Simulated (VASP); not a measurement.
# FeSi2 (P4/mmm) in VASP: single point with PBEsol

Aim: the single point of FeSi2 with PBEsol.

All numbers are computed with VASP 6.6.1; they aren't measurements. Logs are shortened: lines on timing, memory, paths and dates and some standing lists are left out, and cuts for length are marked.

## 1. The cell of the first run

The structure is tetragonal, space group P4/mmm (No. 123). The conventional cell has a = 2.775 Å, b = 2.775 Å, c = 5.226 Å, α = 90.00°, β = 90.00°, γ = 90.00°. Within 3.2 Å of Fe (site symmetry 4/mmm) lie 8 Si at 2.41 Å and 4 Fe at 2.77 Å. Si (site symmetry 4mm) has 4 Fe at 2.41 Å and 6 Si at 2.42 to 2.81 Å within 3.2 Å.

## 2. Single point, PBEsol (13.41 Å³/atom)

INCAR

```
ALGO = Normal ; EDIFF = 1E-6
ENCUT = 690 ; GGA = PS
GGA_COMPAT = F ; ISIF = 2
ISMEAR = 0 ; LASPH = T
LCHARG = T ; LELF = T
LREAL = F ; LVHAR = T
LWAVE = F ; NBANDS = 19
NELM = 120 ; PREC = Accurate
SIGMA = 0.1
```

KPOINTS

```
k-points
0
Gamma
  16 16 8
```

POSCAR

```
FeSi2
1.0
    2.7747065486      0.0000000000      0.0000000000
    0.0000000000      2.7747065486      0.0000000000
    0.0000000000      0.0000000000      5.2255715940
Fe Si
1 2
Direct
    0.0000000000      0.0000000000      0.0000000000
    0.5000000000      0.5000000000      0.2686046322
    0.5000000000      0.5000000000      0.7313953678
```

Potentials or basis: VASP PAW PBE potentials, release 64 (Fe_sv, Si).

Launch:

```bash
cat potpaw_PBE.64/Fe_sv/POTCAR potpaw_PBE.64/Si/POTCAR > POTCAR
mpirun -np 1 vasp_std > vasp.out
```

OUTCAR:

```text
EDIFF = 1E-6
   ENCUT = 690
   GGA = PS
   ISIF = 2
   ISMEAR = 0
   LASPH = T
   LREAL = F
   NELM = 120
   PREC = Accurate

 ion  position               nearest neighbor table
   1  0.000  0.000  0.000-   2 2.41   3 2.41   2 2.41   3 2.41   2 2.41   3 2.41   2 2.41   3 2.41

   2  0.500  0.500  0.269-   1 2.41   1 2.41   1 2.41   1 2.41   3 2.42   3 2.81
   3  0.500  0.500  0.731-   1 2.41   1 2.41   1 2.41   1 2.41   2 2.42   2 2.81

  LATTYP: Found a simple tetragonal cell.
 ALAT       =     2.7747065486
 C/A-ratio  =     1.8832880171

  Lattice vectors:

 A1 = (   2.7747065486,   0.0000000000,   0.0000000000)
 A2 = (   0.0000000000,   2.7747065486,   0.0000000000)
 A3 = (   0.0000000000,   0.0000000000,   5.2255715940)

Analysis of symmetry for initial positions (statically):
=====================================================================
 Subroutine PRICEL returns:
 Original cell was already a primitive cell.

 Routine SETGRP: Setting up the symmetry group for a
 simple tetragonal supercell.

 Subroutine GETGRP returns: Found 16 space group operations
 (whereof 16 operations were pure point group operations)
 out of a pool of 16 trial point group operations.

The static configuration has the point symmetry D_4h.

Analysis of symmetry for dynamics (positions and initial velocities):
=====================================================================
 Subroutine PRICEL returns:
 Original cell was already a primitive cell.

 Routine SETGRP: Setting up the symmetry group for a
 simple tetragonal supercell.

 Subroutine GETGRP returns: Found 16 space group operations
 (whereof 16 operations were pure point group operations)
 out of a pool of 16 trial point group operations.

The dynamic configuration has the point symmetry D_4h.

 Subroutine INISYM returns: Found 16 space group operations
 (whereof 16 operations are pure point group operations),
 and found     1 'primitive' translations

----------------------------------------------------------------------------------------

                                     Primitive cell

  volume of cell :      40.2317

  direct lattice vectors                    reciprocal lattice vectors
     2.774706549  0.000000000  0.000000000     0.360398472  0.000000000  0.000000000
     0.000000000  2.774706549  0.000000000     0.000000000  0.360398472  0.000000000
     0.000000000  0.000000000  5.225571594     0.000000000  0.000000000  0.191366625

  length of vectors
     2.774706549  2.774706549  5.225571594     0.360398472  0.360398472  0.191366625

  position of ions in fractional coordinates (direct lattice)
     0.000000000  0.000000000  0.000000000
     0.500000000  0.500000000  0.268604632
     0.500000000  0.500000000  0.731395368

  ion indices of the primitive-cell ions
   primitive index   ion index
                 1           1
                 2           2
                 3           3

----------------------------------------------------------------------------------------

 KPOINTS: k-points

Automatic generation of k-mesh.
 Grid dimensions read from file:
 generate k-points for:   16   16    8

 Generating k-lattice:

  Cartesian coordinates                     Fractional coordinates (reciprocal lattice)
     0.022524904  0.000000000  0.000000000     0.062500000  0.000000000  0.000000000
     0.000000000  0.022524904  0.000000000     0.000000000  0.062500000  0.000000000
     0.000000000  0.000000000  0.023920828     0.000000000  0.000000000  0.125000000

  Length of vectors
     0.022524904  0.022524904  0.023920828

  Shift w.r.t. Gamma in fractional coordinates (k-lattice)
     0.000000000  0.000000000  0.000000000

 Subroutine IBZKPT returns following result:
 ===========================================

 Found    225 irreducible k-points:

 Following reciprocal coordinates:
            Coordinates               Weight
  0.000000  0.000000  0.000000      1.000000
  0.062500  0.000000  0.000000      4.000000
  0.125000  0.000000  0.000000      4.000000
  0.187500  0.000000  0.000000      4.000000
  0.250000  0.000000  0.000000      4.000000
  0.312500  0.000000  0.000000      4.000000
[... 16 lines left out ...]
  0.437500  0.125000  0.000000      8.000000
  0.500000  0.125000  0.000000      4.000000
 [... further k-points ...]
   k-points           NKPTS =    225   k-points in BZ     NKDIM =    225   number of bands    NBANDS=     19
   number of dos      NEDOS =    301   number of ions     NIONS =      3
   total plane-waves  NPLWV =  27648
   dimension x,y,z NGX =    24 NGY =   24 NGZ =   48
   dimension x,y,z NGXF=    48 NGYF=   48 NGZF=   96
   ions per type =               1   2
   NGX,Y,Z   is equivalent  to a cutoff of  14.38, 14.38, 15.27 a.u.
   NGXF,Y,Z  is equivalent  to a cutoff of  28.76, 28.76, 30.54 a.u.
 SYSTEM =  unknown system
   PREC   = accura    normal or accurate (medium, high low for compatibility)
   ISTART =      0    job   : 0-new  1-cont  2-samecut
   ICHARG =      2    charge: 1-file 2-atom 10-const
   ISPIN  =      1    spin polarized calculation?
   LNONCOLLINEAR =      F non collinear calculations
   LSORBIT =      F    spin-orbit coupling
   LASPH  =      T    aspherical Exc in radial PAW
   ENCUT  =  690.0 eV  50.71 Ry    7.12 a.u.   5.94  5.94 11.19*2*pi/ulx,y,z
   NELM   =    120;   NELMIN=  2; NELMDL= -5     # of ELM steps
   EDIFF  = 0.1E-05   stopping-criterion for ELM
   LREAL  =      F    real-space projection
   EDIFFG = 0.1E-04   stopping-criterion for IOM
   NSW    =      0    number of steps for IOM
   IBRION =     -1    ionic relax: 0-MD 1-quasi-New 2-CG
   NFREE  =      0    steps in history (QN), initial steepest desc. (CG)
   ISIF   =      2    stress and relaxation
   ISYM   =      2    0-nonsym 1-usesym 2-fastsym
   POTIM  = 0.5000    time-step for ionic-motion
   TEBEG  =    0.0;   TEEND  =   0.0 temperature during run
   PSTRESS=    0.0 pullay stress
   NELECT =      24.0000    total number of electrons
   NUPDOWN=      -1.0000    fix difference up-down
   EMIN   =  10.00;   EMAX   =-10.00  energy-range for DOS
   EFERMI =   0.00;   METHOD = LEGACY
   ISMEAR =     0;   SIGMA  =   0.10  broadening in eV -4-tet -1-fermi 0-gaus
   EFERMI_NEDOS =   21; number of points for ismear=-14 and -15
   IALGO  =     38    algorithm
   IMIX   =      4    mixing-type and parameters
     AMIX     =   0.40;   BMIX     =  1.00
     AMIX_MAG =   1.60;   BMIX_MAG =  1.00
  volume/ion in A,a.u.               =      13.41        90.50
  Fermi-wavevector in a.u.,A,eV,Ry     =   1.378127  2.604283 25.840651  1.899234
  Thomas-Fermi vector in A             =   2.503217
   LORBIT       =      0    0 simple, 1 ext, 2 COOP (PROOUT), +10 PAW based schemes
   GGA     = PS    functional components
   LHFCALC =     F    Hartree Fock is set to
   AEXX    =    0.0000 exact exchange contribution
   IVDW    =     0    specifies the selected vdW correction
   LEPSILON=     F    determine dielectric tensor
   LRPA    =     F    only Hartree local field effects (RPA)
 non-spin polarized calculation
 Gauss-broadening in eV      SIGMA  =   0.10
  energy-cutoff  :      690.00
  volume of cell :       40.23
 maximum number of plane-waves:      1682
 NGX is ok and might be reduce to    24
   NGX = 11   NGY = 11   NGZ = 23

 number of electron      24.0000002 magnetization

 Free energy of the ion-electron system (eV)
  ---------------------------------------------------
  ext. energy  EPLUGINS =         0.00000000
  ---------------------------------------------------
  free energy    TOTEN  =       -21.87904977 eV

  energy without entropy =      -21.87247596  energy(sigma->0) =      -21.87576286

 E-fermi :  10.6215     XC(G=0): -11.8597

 val. band max:       10.6184197287   @ k =   0.4375   0.2500   0.0000
 cond. band min:      10.6249508091   @ k =   0.4375   0.4375   0.2500
 fundamental gap:      0.0065310805
 Fermi energy:        10.6215080082

 k-point     1 :       0.0000    0.0000    0.0000
  band No.  band energies     occupation
      1     -76.1107      2.00000
      2     -42.3743      2.00000
      3     -42.3743      2.00000
      4     -42.2028      2.00000
      5      -2.6707      2.00000
      6       1.8570      2.00000
[... 11 lines left out ...]
     18      18.6945      0.00000
     19      19.3265      0.00000

 k-point     2 :       0.0625    0.0000    0.0000
  band No.  band energies     occupation
      1     -76.1104      2.00000
      2     -42.3778      2.00000
      3     -42.3739      2.00000
      4     -42.2024      2.00000
      5      -2.5969      2.00000
      6       1.9104      2.00000
[... 11 lines left out ...]
     18      18.7819      0.00000
     19      19.3462      0.00000

 k-point     3 :       0.1250    0.0000    0.0000
  band No.  band energies     occupation
      1     -76.1095      2.00000
      2     -42.3882      2.00000
      3     -42.3730      2.00000
      4     -42.2013      2.00000
      5      -2.3768      2.00000
      6       2.0685      2.00000
[... 11 lines left out ...]
     18      18.9528      0.00000
     19      19.4045      0.00000

 k-point     4 :       0.1875    0.0000    0.0000
  band No.  band energies     occupation
      1     -76.1082      2.00000
      2     -42.4037      2.00000
      3     -42.3716      2.00000
      4     -42.1996      2.00000
      5      -2.0138      2.00000
      6       2.3245      2.00000
[... 407 lines left out ...]
     18      19.7774      0.00000
     19      19.8867      0.00000

 k-point    23 :       0.4375    0.1250    0.0000
  band No.  band energies     occupation
      1     -76.1018      2.00000
      2     -42.4640      2.00000
      3     -42.3798      2.00000
      4     -42.1915      2.00000
      5       0.7887      2.00000
      6       3.9165      2.00000
[... 11 lines left out ...]
     18      19.3229      0.00000
     19      20.5671      0.00000

 k-point    24 :       0.5000    0.1250    0.0000
  band No.  band energies     occupation
      1     -76.1015      2.00000
      2     -42.4677      2.00000
      3     -42.3795      2.00000
      4     -42.1912      2.00000
      5       1.1659      2.00000
      6       3.4498      2.00000
[... 11 lines left out ...]
     18      19.0867      0.00000
     19      20.9160      0.00000

 [... further k-points ...]

------------------------ aborting loop because EDIFF is reached ----------------------------------------

  FORCE on cell =-STRESS in cart. coord.  units (eV):
  Direction    XX          YY          ZZ          XY          YZ          ZX
  --------------------------------------------------------------------------------------
  -------------------------------------------------------------------------------------
  Total       -3.7967402     -3.7967402     -3.7638954      0.0000000     -0.0000000      0.0000000
  in kB     -151.2006098   -151.2006098   -149.8926055      0.0000000     -0.0000000      0.0000000
  external PRESSURE =    -150.7646084 kB  Pullay stress =       0.0000000 kB

 VOLUME and BASIS-vectors are now :
 -----------------------------------------------------------------------------
  energy-cutoff  :      690.00
  volume of cell :       40.23
      direct lattice vectors                 reciprocal lattice vectors
     2.774706549  0.000000000  0.000000000     0.360398472  0.000000000  0.000000000
     0.000000000  2.774706549  0.000000000     0.000000000  0.360398472  0.000000000
     0.000000000  0.000000000  5.225571594     0.000000000  0.000000000  0.191366625

 POSITION                                       TOTAL-FORCE (eV/Angst)
 -----------------------------------------------------------------------------------
      0.00000      0.00000      0.00000         0.000000      0.000000      0.000000
      1.38735      1.38735      1.40361         0.000000      0.000000     -0.021559
      1.38735      1.38735      3.82196        -0.000000     -0.000000      0.021559
 -----------------------------------------------------------------------------------
    total drift:                                0.000000      0.000000     -0.000000

  FREE ENERGIE OF THE ION-ELECTRON SYSTEM (eV)
  ---------------------------------------------------
  free  energy   TOTEN  =       -21.8790497678 eV

  energy  without entropy=      -21.8724759554  energy(sigma->0) =      -21.87576286
```

Run time: 2.1 min. Hardware: 1 thread of AMD EPYC 9R45 (Zen 5), shared host; peak memory 0.33 GiB.

Results:

```yaml
Free_energy: -21.8790 eV
Pressure: -15.1 GPa
Largest_force: 0.022 eV/Å
Band_gap_on_the_k_mesh: zero (bands 12 and 13 overlap by 0.22 eV)
```

Forces on the atoms (eV/Å):
```
Fe   0.000  0.000  0.000
Si   0.000  0.000 -0.022
Si   0.000  0.000  0.022
```

Stress tensor (GPa, compression positive):
```
-15.12   0.00   0.00
  0.00 -15.12   0.00
  0.00   0.00 -14.99
```

Caveat: the cell stands under tension; the PAW data sets were made with another functional, which shifts forces and pressure a little; the run has no spin polarisation. Spin polarisation is off, so any magnetic state and its effect on volume and gap are missing.
